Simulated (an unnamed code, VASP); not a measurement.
MnZn: VASP beside the unnamed code

INCAR

```
SYSTEM = MnZn
  ALGO = Normal
  EDIFF = 1E-7
  EDIFFG = -0.005
  ENCUT = 600
  GGA = CA
  IBRION = 2
  ISIF = 3
  ISMEAR = -1
  ISPIN = 2
  LASPH = .TRUE.
  LCHARG = .FALSE.
  LMAXMIX = 4
  LORBIT = 11
  LREAL = .FALSE.
  LWAVE = .FALSE.
  MAGMOM = 4 0
  NELM = 150
  NSW = 100
  PREC = Accurate
  SIGMA = 0.15
```

KPOINTS

```
k-points
0
G
  11 11 11
  0 0 0
```

Contents of POSCAR:

```
MnZn
1.0
    3.1103993697      0.0000000000      0.0000000000
    0.0000000000      3.1103993697      0.0000000000
    0.0000000000      0.0000000000      3.1103993697
Mn Zn
1 1
Direct
    0.0000000000      0.0000000000      0.0000000000
    0.5000000000      0.5000000000      0.5000000000
```

Input for the unnamed code:

```yaml
crystal:
  lattice:
    - [3.1103993697, 0.0, 0.0]
    - [0.0, 3.1103993697, 0.0]
    - [0.0, 0.0, 3.1103993697]
  atoms:
    - { symbol: Mn, position: [0.0, 0.0, 0.0], spin: 4.0 }
    - { symbol: Zn, position: [0.5, 0.5, 0.5] }
magnetization:
  spin_polarized: true
kpoints:
  mp_grid: { grid: [11, 11, 11] }
scf:
  occupations: { method: fermi_dirac, width: 0.15 }
hamiltonian:
  xc: lda
  pseudopotentials: { kind: paw }
output:
  forces: true
  stress: true
  efg: { contact_densities: true }
relax:
  f_tol: 0.005
  max_steps: 80
  cell: {}
```

Alike in both runs: task relaxation of cell and atoms; functional LDA; k mesh 11 × 11 × 11; occupations fermi-dirac, width 0.15 eV; collinear spin.

|  | VASP | unnamed code |
| --- | --- | --- |
| version | VASP 6.6.1 | unnamed code |
| potentials or method | VASP PAW LDA potentials, release 64 (Mn_pv, Zn) | PAW with the unnamed code's default frozen-core files, scalar-relativistic |
| plane-wave cutoff (eV) | 600 | 420 |
| valence electrons in the cell | 25 | 27 |

```tsv
	VASP	unnamed code	unnamed code less VASP
net moment per atom (μB)	1.28	1.30	+0.026
relaxed volume (Å³/atom)	12.10	12.09	-0.016
relaxed cell length with the largest relative difference (Å)	2.893	2.892	-0.0012
```

LDA's correlation is that of Perdew and Zunger in VASP and of Perdew and Wang (1992) in the unnamed code. VASP's potentials hold 25 valence electrons a cell and the unnamed code's 27, so a difference there can come from the potentials and not from the codes.

Noted on VASP's run: the volume moved by over 15 %.

How long it took:

|  | VASP | unnamed code |
| --- | --- | --- |
| wall time | not given | 17 s |
| run on | 1 core | 1 thread |
| processor | Intel Xeon 6975P-C (Granite Rapids) | not recorded |
| launch command | `mpirun -np 1 vasp_std > vasp.out` | `dft run input.yaml --threads 1 --pin off --max-ram 3072MiB --backend cpu --events-out ev --progress --plain --runs-dir out` |

Each time is that of a single run on a shared host, so it is rough. The unnamed code's time covers its whole relaxation, of 6 steps. The unnamed code was a development build.
